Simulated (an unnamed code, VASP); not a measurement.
Two plane-wave programs on B4Pb

The input INCAR:

```
  PREC = Accurate
  ENCUT = 600
  EDIFF = 1E-7
  ISMEAR = 0
  SIGMA = 0.1
  LREAL = False
  LASPH = True
  NELM = 60
  ALGO = Normal
  ISIF = 3
  LWAVE = False
  LCHARG = False
  GGA = PE
  IBRION = 2
  NSW = 100
  EDIFFG = -0.01
```

The input KPOINTS:

```
regular mesh
0
Gamma
  10 10 10
```

The input POSCAR:

```
B4Pb
1.0
   -2.7407310906      2.7407310906      2.7407310906
    2.7407310906     -2.7407310906      2.7407310906
    2.7407310906      2.7407310906     -2.7407310906
B Pb
4 1
Direct
    0.5000000000      0.5000000000      0.5000000000
    0.5000000000      0.0000000000      0.0000000000
    0.0000000000      0.0000000000      0.5000000000
    0.0000000000      0.5000000000      0.0000000000
    0.0000000000      0.0000000000      0.0000000000
```

Input for the unnamed code:

```yaml
crystal:
  lattice:
    - [-2.7407310906, 2.7407310906, 2.7407310906]
    - [2.7407310906, -2.7407310906, 2.7407310906]
    - [2.7407310906, 2.7407310906, -2.7407310906]
  atoms:
    - { symbol: B, position: [0.5, 0.5, 0.5] }
    - { symbol: B, position: [0.5, 0.0, 0.0] }
    - { symbol: B, position: [0.0, 0.0, 0.5] }
    - { symbol: B, position: [0.0, 0.5, 0.0] }
    - { symbol: Pb, position: [0.0, 0.0, 0.0] }
basis:
  ecutwfc: 420
kpoints:
  mp_grid: { grid: [10, 10, 10] }
hamiltonian:
  xc: pbe
scf:
  occupations: { method: gaussian, width: 0.1 }
output:
  forces: true
  stress: true
  eigenvalues: true
  write_density: true
  write_potential: true
  elf: true
  volumetric_format: npy
relax:
  adjacent_minimum: "off"
  f_tol: 0.01
  max_steps: 80
  cell: { stress_tol: 0.05 }
```

Change from the starting cell: species swapped into the Hg4Pt type (Im-3m, No. 229).

Alike in both runs: task relaxation of cell and atoms; functional PBE; k mesh 10 × 10 × 10; occupations gaussian, width 0.1 eV; no spin polarisation.

|  | VASP | unnamed code |
| --- | --- | --- |
| version | VASP 6.6.1 | unnamed code |
| potentials or method | VASP PAW PBE potentials, release 64 (B, Pb_d) | scalar-relativistic, plane waves, PAW |
| plane-wave cutoff (eV) | 600 | 420 |
| valence electrons in the cell | 26 | 26 |

|  | VASP | unnamed code | unnamed code less VASP |
| --- | --- | --- | --- |
| gap on the k mesh at the Fermi level, each at its own relaxed structure (eV) | none | none | - |
| relaxed volume (Å³/atom) | 16.43 | 16.44 | +0.003 |
| relaxed length of the cell vector where the two differ most in proportion (Å) | 4.744 | 4.744 | +0.0003 |

A gap of «none» marks a metal or a gap that the smearing closes.

Spin-orbit coupling is off throughout.

Cost of the runs:

- unnamed code: 7.5 s of wall time on 1 thread of an Intel Xeon 6975P-C (Granite Rapids), started by `dft run input.yaml --threads 1 --pin off --max-ram 2048MiB --backend cpu --events-out ev --progress --plain --runs-dir out`.

Each time is that of a single run on a shared host, so it is rough. The unnamed code's time covers its whole relaxation, of 3 steps. The unnamed code was a development build. These times show the scale of the cost.
